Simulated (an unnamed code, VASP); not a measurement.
**Two plane-wave programs on Tl2Cr**

```
CELL_PARAMETERS angstrom
5.21204 0.00000 0.00000
-2.60602 4.51376 0.00000
0.00000 0.00000 3.31272
ATOMIC_POSITIONS crystal
Cr 0.00000 0.00000 0.00000
Tl 0.33333 0.66667 0.50000
Tl 0.66667 0.33333 0.50000
```

Alike in both runs: functional PBE; k mesh 6 × 6 × 6; occupations gaussian, width 0.1 eV; collinear spin.

The unnamed code relaxed the structure, and its values are those at the end. VASP's run is a single point on that final structure, the one shown.

|  | VASP | unnamed code |
| --- | --- | --- |
| version | VASP 6.6.1 | unnamed code |
| potentials or method | VASP PAW PBE potentials, release 64 (Cr_pv, Tl_d) | scalar-relativistic, plane waves, PAW |
| plane-wave cutoff (eV) | 520 | 420 |
| valence electrons in the cell | 38 | 40 |

The unnamed code gave:

```
gap on the k mesh at the Fermi level (eV)                     : none
pressure (GPa)                                                : 0.1
net moment per atom (μB)                                      : 1.50
size of the moment on the site where the two differ most (μB) : 4.30
```

Q: Estimate VASP's values.

A: gap on the k mesh at the Fermi level (eV): none; pressure (GPa): 0.1; net moment per atom (μB): 1.50; size of the moment on the site where the two differ most (μB): 4.04.

Site moments also hang on the region over which each program counts them. A gap of «none» marks a metal or a gap that the smearing closes. With one functional, cell and mesh, what is left measures potentials, basis and numerics. VASP's potentials hold 38 valence electrons a cell and the unnamed code's 40, so a difference there can come from the potentials and not from the codes.

Neither program's run includes spin-orbit coupling.

Run times:

|  | unnamed code | VASP |
| --- | --- | --- |
| wall time | 35 s | not given |
| run on | 1 thread | 1 core |
| processor | Arm Neoverse V1 | AMD EPYC 7R43 (Zen 3) |
| launch command | `dft run input.yaml --threads 1 --pin off --max-ram 2560MiB --backend cpu --events-out ev --progress --plain --runs-dir out` | `mpirun -np 1 vasp_std > vasp.out` |

Each time is that of a single run on a shared host, so it is rough. The unnamed code's time covers its whole relaxation, of 5 steps. The unnamed code was a development build. These times show the scale of the cost.
